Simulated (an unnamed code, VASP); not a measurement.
**WSeS: VASP beside the unnamed code**

```
CELL_PARAMETERS angstrom
3.20499 0.00000 0.00000
-1.60249 2.77560 0.00000
0.00000 0.00000 25.00000
ATOMIC_POSITIONS crystal
S 0.00000 0.00000 0.56968
W 0.33333 0.66667 0.63107
Se 0.00000 0.00000 0.69936
```

Alike in both runs: task single point; functional PBEsol; k mesh 12 × 12 × 1; occupations gaussian, width 0.04 eV; no spin polarisation.

|  | VASP | unnamed code |
| --- | --- | --- |
| version | VASP 6.6.1 | unnamed code |
| potentials or method | VASP PAW PBE potentials, release 64 (S, W_sv, Se) | scalar-relativistic, plane waves, PAW |
| plane-wave cutoff (eV) | 400 | 420 |
| valence electrons in the cell | 26 | 36 |

```csv
,VASP,unnamed code,unnamed code less VASP
gap on the k mesh at the Fermi level (eV),1.82,1.82,0.000
least direct gap on the mesh (eV),1.84,1.84,+0.001
rms of the force components (eV/Å),0.023,0.004,-0.0195
```

VASP's potentials were made for PBE, not for PBEsol, and the unnamed code warns of the same on its side. Atom by atom the forces differ by 0.026 eV/Å (rms over components). VASP's potentials hold 26 valence electrons a cell and the unnamed code's 36, so a difference there can come from the potentials and not from the codes.

Neither program's run includes spin-orbit coupling.

Cost of the runs:

|  | VASP | unnamed code |
| --- | --- | --- |
| wall time | not given | 4.2 s |
| run on | 1 core | 2 threads |
| processor | Intel Xeon 8259CL | Intel Xeon 6975P-C (Granite Rapids) |
| launch command | `mpirun -np 1 vasp_std > vasp.out` | `dft run input.yaml --threads 2 --pin off --max-ram 5120MiB --backend cpu --events-out ev --progress --plain --runs-dir out` |

Each run was timed once on a host shared with other jobs, which can slow it. A time includes anything else that the run computed. The unnamed code was a development build.
